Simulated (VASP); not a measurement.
# B31As32W (a cell with a defect) in VASP: notebook, part 2 of 2

VASP 6.6.1. Earlier steps stand in the parts before.

## (3) Single point, PBEsol

INCAR

```
ALGO     = Normal         # electronic algorithm
EDIFF    = 1E-6           # SCF threshold, eV
ENCUT    = 420            # plane-wave cutoff, eV
GGA      = PS             # functional
GGA_COMPAT= False        
ISIF     = 2              # what is computed and relaxed
ISMEAR   = -1             # smearing method
ISYM     = 0            
LASPH    = True           # aspherical terms in the spheres
LCHARG   = True           # write CHGCAR
LELF     = True           # ELF
LREAL    = Auto         
LVHAR    = True         
LWAVE    = False          # write WAVECAR
NBANDS   = 172            # bands
NELECT   = 268.0        
NELM     = 120            # most SCF steps
PREC     = Accurate       # precision mode
SIGMA    = 0.05           # smearing width, eV
```

KPOINTS

```
Automatic mesh
0
Gamma
  1 1 1
  0.25 0.25 0.25
```

POSCAR

```
B31As32W
1.0
    9.5357640000      0.0000000000      0.0000000000
    0.0000000000      9.5357640000      0.0000000000
    0.0000000000      0.0000000000      9.5357640000
B W As
31 1 32
Direct
    0.9997980000      0.9999510000      0.0000850000
    0.9998770000      0.9998760000      0.5004020000
    0.9998960000      0.5001850000      0.0000920000
    0.9994470000      0.4997940000      0.4999460000
    0.5001250000      0.9998910000      0.0000840000
    0.4996130000      0.9996320000      0.4999400000
    0.4996320000      0.4997990000      0.9997340000
    0.2498170000      0.2498820000      0.0003400000
    0.2437710000      0.2439770000      0.4999100000
    0.2500800000      0.7494840000      0.9998060000
    0.2452150000      0.7538500000      0.5002090000
    0.7493040000      0.2502310000      0.9998120000
    0.7537190000      0.2453520000      0.5001880000
    0.7495120000      0.7496300000      0.0007270000
    0.7557030000      0.7559240000      0.5012210000
    0.2498370000      0.0001600000      0.2500820000
    0.2500450000      0.9996550000      0.7496630000
    0.2438730000      0.4997480000      0.2441840000
    0.2451300000      0.5000360000      0.7540470000
    0.7493550000      0.9996820000      0.2503510000
    0.7494510000      0.0005680000      0.7497170000
    0.7538330000      0.5000790000      0.2453770000
    0.7557380000      0.5011400000      0.7560580000
    0.0000300000      0.2499140000      0.2501200000
    0.9994440000      0.2501910000      0.7496250000
    0.9995030000      0.7494890000      0.2503630000
    0.0004230000      0.7496280000      0.7498080000
    0.4995480000      0.2439510000      0.2440990000
    0.4998440000      0.2453130000      0.7540820000
    0.4998790000      0.7538630000      0.2455300000
    0.5008500000      0.7558590000      0.7560010000
    0.5018940000      0.5017040000      0.5019810000
    0.1252580000      0.1253670000      0.1255630000
    0.1222620000      0.1224120000      0.6251510000
    0.1223250000      0.6250170000      0.1226150000
    0.1249140000      0.6245960000      0.6247260000
    0.6247950000      0.1224040000      0.1225560000
    0.6243420000      0.1251180000      0.6246950000
    0.6243910000      0.6245730000      0.1252020000
    0.6424090000      0.6425520000      0.6427100000
    0.3751860000      0.3753800000      0.1249790000
    0.3597210000      0.3598920000      0.6383590000
    0.3754870000      0.8777420000      0.1228810000
    0.3756630000      0.8748260000      0.6252650000
    0.8776690000      0.3755880000      0.1228840000
    0.8746310000      0.3758940000      0.6252490000
    0.8748310000      0.8749800000      0.1258010000
    0.8779860000      0.8781020000      0.6255420000
    0.3751960000      0.1248810000      0.3755510000
    0.3754810000      0.1226750000      0.8779690000
    0.3598520000      0.6381170000      0.3601750000
    0.3756750000      0.6250680000      0.8749040000
    0.8776650000      0.1226590000      0.3758180000
    0.8747530000      0.1256490000      0.8750970000
    0.8746020000      0.6251100000      0.3760250000
    0.8780420000      0.6253710000      0.8783660000
    0.1246930000      0.3753640000      0.3755320000
    0.1225910000      0.3755500000      0.8778680000
    0.1226140000      0.8777160000      0.3757320000
    0.1255120000      0.8749680000      0.8751410000
    0.6381980000      0.3597520000      0.3598320000
    0.6249350000      0.3758730000      0.8749390000
    0.6249450000      0.8748310000      0.3759850000
    0.6252410000      0.8780630000      0.8782130000
```

Potentials or basis: VASP PAW PBE potentials, release 64 (B, W_sv, As).

Command:

```sh
$ cat potpaw_PBE.64/B/POTCAR potpaw_PBE.64/W_sv/POTCAR potpaw_PBE.64/As/POTCAR > POTCAR
$ mpirun -np 1 vasp_std > vasp.out
```

OUTCAR:

```text
EDIFF = 1E-6
   ENCUT = 420
   GGA = PS
   ISIF = 2
   ISMEAR = -1
   ISYM = 0
   LASPH = True
   LREAL = Auto
   NELECT = 268.0
   NELM = 120
   PREC = Accurate

 ion  position               nearest neighbor table
   1  1.000  1.000  0.000-  60 2.07  47 2.07  54 2.07  33 2.07
   2  1.000  1.000  0.500-  48 2.03  59 2.03  53 2.03  34 2.04
   3  1.000  0.500  0.000-  56 2.03  58 2.03  45 2.03  35 2.04
   4  0.999  0.500  0.500-  46 2.06  55 2.06  57 2.06  36 2.06
   5  0.500  1.000  0.000-  64 2.03  50 2.03  43 2.03  37 2.04
   6  0.500  1.000  0.500-  49 2.06  44 2.06  63 2.06  38 2.06
[... 56 lines left out ...]
  63  0.625  0.875  0.376-   6 2.06  20 2.06  15 2.07  30 2.07
  64  0.625  0.878  0.878-  31 2.03   5 2.03  21 2.07  14 2.07

IMPORTANT INFORMATION: All symmetrisations will be switched off!
NOSYMM: (Re-)initialisation of all symmetry stuff for point group C_1.

----------------------------------------------------------------------------------------

                                     Primitive cell

  volume of cell :     867.0946
[... 245 lines left out ...]

 k-point     1 :       0.2500    0.2500    0.2500
  band No.  band energies     occupation
      1     -65.7722      2.00000
      2     -30.2572      2.00000
      3     -30.2276      2.00000
      4     -30.2263      2.00000
      5      -9.0453      2.00000
      6      -8.3971      2.00000
[... 585 lines left out ...]
    145       8.9417      0.00000
    146       8.9450      0.00000
 [bands above 146 left out]

------------------------ aborting loop because EDIFF is reached ----------------------------------------

  FORCE on cell =-STRESS in cart. coord.  units (eV):
  Direction    XX          YY          ZZ          XY          YZ          ZX
  --------------------------------------------------------------------------------------
  -------------------------------------------------------------------------------------
  Total       32.2040557     32.1938859     32.2066532     -0.5387887     -0.5307589     -0.5191994
  in kB       59.5051656     59.4863744     59.5099652     -0.9955488     -0.9807118     -0.9593527
  external PRESSURE =      59.5005018 kB  Pullay stress =       0.0000000 kB

 VOLUME and BASIS-vectors are now :
 -----------------------------------------------------------------------------
  energy-cutoff  :      420.00
  volume of cell :      867.09
      direct lattice vectors                 reciprocal lattice vectors
     9.535764000  0.000000000  0.000000000     0.104868367  0.000000000  0.000000000
     0.000000000  9.535764000  0.000000000     0.000000000  0.104868367  0.000000000
     0.000000000  0.000000000  9.535764000     0.000000000  0.000000000  0.104868367

 POSITION                                       TOTAL-FORCE (eV/Angst)
 -----------------------------------------------------------------------------------
      9.53384      9.53530      0.00081         0.026019      0.030047      0.028582
      9.53459      9.53458      4.77172         0.045626      0.049942     -0.009641
      9.53477      4.76965      0.00088         0.048983     -0.007779      0.056108
      9.53049      4.76592      4.76737         0.036477      0.040845      0.037277
      4.76907      9.53472      0.00080        -0.010220      0.046633      0.049887
      4.76419      9.53225      4.76731         0.037117      0.034930      0.037453
[... 56 lines left out ...]
      5.95933      8.34218      3.58530        -0.083509     -0.056491     -0.049578
      5.96215      8.37300      8.37443        -0.014991      0.026641      0.025179
 -----------------------------------------------------------------------------------
    total drift:                               -0.012628     -0.013542     -0.000215

  FREE ENERGIE OF THE ION-ELECTRON SYSTEM (eV)
  ---------------------------------------------------
  free  energy   TOTEN  =      -384.7753356934 eV

  energy  without entropy=     -384.7746795702  energy(sigma->0) =     -384.77500763
```

OSZICAR:

```text
N       E                     dE             d eps       ncg     rms          rms(c)
DAV:   1     0.993330942621E+03    0.99333E+03   -0.10326E+05  1424   0.117E+03
DAV:   2    -0.304132180495E+03   -0.12975E+04   -0.12329E+04  1632   0.221E+02
DAV:   3    -0.402650236877E+03   -0.98518E+02   -0.97159E+02  1664   0.595E+01
DAV:   4    -0.405060118740E+03   -0.24099E+01   -0.23893E+01  1672   0.919E+00
DAV:   5    -0.405134682265E+03   -0.74564E-01   -0.74325E-01  1696   0.137E+00    0.347E+01
DAV:   6    -0.387366408604E+03    0.17768E+02   -0.39537E+01  1592   0.999E+00    0.179E+01
DAV:   7    -0.385046103723E+03    0.23203E+01   -0.90135E+00  1760   0.499E+00    0.566E+00
DAV:   8    -0.384929927102E+03    0.11618E+00   -0.21888E+00  1640   0.278E+00    0.261E+00
DAV:   9    -0.384769416967E+03    0.16051E+00   -0.69002E-01  1648   0.159E+00    0.903E-01
DAV:  10    -0.384775088089E+03   -0.56711E-02   -0.60947E-02  1672   0.420E-01    0.375E-01
DAV:  11    -0.384775325520E+03   -0.23743E-03   -0.35793E-03  1648   0.116E-01    0.152E-01
DAV:  12    -0.384775300625E+03    0.24894E-04   -0.68272E-04  1552   0.498E-02    0.315E-02
DAV:  13    -0.384775330753E+03   -0.30127E-04   -0.57664E-05  1712   0.156E-02    0.137E-02
DAV:  14    -0.384775336073E+03   -0.53201E-05   -0.10693E-05  1656   0.723E-03    0.382E-03
DAV:  15    -0.384775335693E+03    0.37929E-06   -0.14104E-06  1056   0.271E-03
   1 F= -.38477534E+03 E0= -.38477501E+03  d E =-.656123E-03
```

stdout:

```text
POSCAR found type information on POSCAR B W As
 POSCAR found :  3 types and      64 ions
 scaLAPACK will be used
 -----------------------------------------------------------------------------
|                                                                             |
|                                                                             |
|     You enforced a specific xc type in the INCAR file but a different       |
|     I HOPE YOU KNOW WHAT YOU ARE DOING!                                     |
|                                                                             |
 -----------------------------------------------------------------------------

 LDA part: xc-table for (Slater+PW92), standard interpolation
 POSCAR, INCAR and KPOINTS ok, starting setup
 FFT: planning ... GRIDC
 FFT: planning ... GRID_SOFT
 FFT: planning ... GRID
 WAVECAR not read
 entering main loop
 the old and the new charge density differ
 old charge density:   267.00000 new  267.99999
    0.347E+01
```

Wall time 17 min (1 thread of Oxide Virtual Turin-like, shared host); peak memory 0.69 GiB.

Results:

* Free energy: -384.7753 eV
* Largest force: 0.226 eV/Å

Forces on the atoms (eV/Å):
```
B    0.026  0.030  0.029
B    0.046  0.050 -0.010
B    0.049 -0.008  0.056
B    0.036  0.041  0.037
B   -0.010  0.047  0.050
B    0.037  0.035  0.037
B    0.035  0.037  0.037
B    0.061  0.070  0.013
B    0.108  0.106 -0.050
B    0.070  0.072  0.030
B    0.003  0.133 -0.038
B    0.074  0.069  0.030
B    0.136 -0.001 -0.036
B    0.053  0.056  0.034
B    0.016  0.013 -0.081
B    0.062  0.015  0.067
B    0.070  0.032  0.073
B    0.102 -0.050  0.103
B    0.009 -0.037  0.124
B    0.071  0.029  0.071
B    0.054  0.035  0.058
B    0.120 -0.038  0.011
B    0.019 -0.085  0.019
B    0.016  0.064  0.067
B    0.032  0.070  0.071
B    0.028  0.071  0.071
B    0.034  0.056  0.058
B   -0.052  0.105  0.102
B   -0.036  0.008  0.128
B   -0.034  0.131  0.002
B   -0.077  0.016  0.015
W   -0.027 -0.035 -0.027
As  -0.050 -0.049 -0.053
As  -0.062 -0.063  0.003
As  -0.064 -0.008 -0.061
As  -0.041 -0.028 -0.026
As   0.005 -0.062 -0.061
As  -0.021 -0.043 -0.027
As  -0.023 -0.027 -0.038
As  -0.134 -0.128 -0.130
As  -0.057 -0.066 -0.040
As   0.013  0.012  0.138
As  -0.020 -0.085 -0.025
As  -0.050 -0.061 -0.086
As  -0.080 -0.021 -0.033
As  -0.059 -0.055 -0.083
As  -0.042 -0.041 -0.046
As   0.023  0.023 -0.016
As  -0.059 -0.045 -0.065
As  -0.021 -0.023 -0.090
As   0.008  0.140  0.008
As  -0.053 -0.080 -0.052
As  -0.087 -0.019 -0.023
As  -0.037 -0.050 -0.037
As  -0.049 -0.083 -0.057
As   0.019 -0.018  0.011
As  -0.044 -0.056 -0.060
As  -0.023 -0.023 -0.080
As  -0.022 -0.083 -0.021
As  -0.054 -0.040 -0.043
As   0.134  0.026  0.021
As  -0.083 -0.051 -0.059
As  -0.084 -0.056 -0.050
As  -0.015  0.027  0.025
```

Levels at points of the mesh, in eV from the Fermi level:
```tsv
k point	band 131	band 132	band 133	band 134	band 135	band 136	band 137	band 138
(0.25, 0.25, 0.25)	-1.58	-1.58	-0.45	-0.45	0.38	0.50	0.50	0.57
```

Caveat: the cell carries a net charge on a neutralising background, which shifts energy and pressure; the cell is charged against a uniform background, so pressure and absolute levels hang on convention; the PAW data sets were made with another functional, which shifts forces and pressure a little; spin-orbit coupling is left out, which moves the levels of the heavy elements.
